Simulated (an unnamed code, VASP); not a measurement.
NbSi2 in VASP and in the unnamed code

```
Nb Si
1.0
     4.81239    0.00000    0.00000
    -2.40620    4.16766    0.00000
     0.00000    0.00000    6.61476
Nb Si
3 6
Direct
  0.50000 0.00000 0.50000
  0.50000 0.50000 0.83333
  0.00000 0.50000 0.16667
  0.15923 0.31845 0.50000
  0.84077 0.15923 0.83333
  0.68155 0.84077 0.16667
  0.84077 0.68155 0.50000
  0.15923 0.84077 0.83333
  0.31845 0.15923 0.16667
```

Alike in both runs: functional PBE; k mesh 12 × 12 × 6; occupations gaussian, width 0.1 eV; no spin polarisation.

The unnamed code relaxed the structure, and its values are those at the end. VASP's run is a single point on that final structure, the one shown.

|  | VASP | unnamed code |
| --- | --- | --- |
| version | VASP 6.6.1 | unnamed code |
| potentials or method | VASP PAW PBE potentials, release 64 (Nb_sv, Si) | scalar-relativistic, plane waves, PAW |
| plane-wave cutoff (eV) | 520 | 420 |
| valence electrons in the cell | 63 | 63 |

|  | VASP | unnamed code | unnamed code less VASP |
| --- | --- | --- | --- |
| gap on the k mesh at the Fermi level (eV) | none | none | - |
| pressure (GPa) | -0.3 | 0.0 | +0.24 |

A gap of «none» marks a metal or a gap that the smearing closes.

Cost of the runs:

|  | VASP | unnamed code |
| --- | --- | --- |
| wall time | not given | 209 s |
| run on | 1 core | 1 thread |
| processor | AMD EPYC 7R13 (Zen 3) | Arm Neoverse V1 |
| launch command | `mpirun -np 1 vasp_std > vasp.out` | `dft run input.yaml --threads 1 --pin off --max-ram 2560MiB --backend cpu --events-out ev --progress --plain --runs-dir out` |

Each time is that of a single run on a host shared with other jobs, which can slow it. The unnamed code's time covers its whole relaxation, of 4 steps. The unnamed code was a development build.
